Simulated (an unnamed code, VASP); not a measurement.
**One calculation of TePb, two programs**

```
Pb Te
1.0
     0.00000    3.23100    3.23100
     3.23100    0.00000    3.23100
     3.23100    3.23100    0.00000
Pb Te
1 1
Direct
  0.00000 0.00000 0.00000
  0.50000 0.50000 0.50000
```

Alike in both runs: task single point; functional r2SCAN; k mesh 7 × 7 × 7; occupations fermi-dirac, width 0.05 eV; non-collinear spin, spin-orbit coupling.

|  | VASP | unnamed code |
| --- | --- | --- |
| version | VASP 6.6.1 | unnamed code |
| potentials or method | VASP PAW PBE potentials, release 64 (Pb_d, Te) | unnamed-code PAW |
| plane-wave cutoff (eV) | 520 | 500 |
| valence electrons in the cell | 20 | 30 |

VASP gave:

* pressure (GPa): 1.4

Question: What did the unnamed code give for the same quantities?

Answer: Pressure (GPa): 1.3.

VASP's potentials were made for PBE, not for r2SCAN. With one functional, cell and mesh, what is left measures potentials, basis and numerics. VASP's potentials hold 20 valence electrons a cell and the unnamed code's 30, so a difference there can come from the potentials and not from the codes.

Cost of the runs:

- unnamed code: 13 s of wall time on 2 threads of an Arm Neoverse V1, started by `dft run input.yaml --threads 2 --pin off --max-ram 5120MiB --backend cpu --events-out ev --progress --plain --runs-dir out`.

Each time is that of a single run on a host shared with other jobs, which can slow it. A run may also have computed things that aren't shown. The unnamed code was a development build.
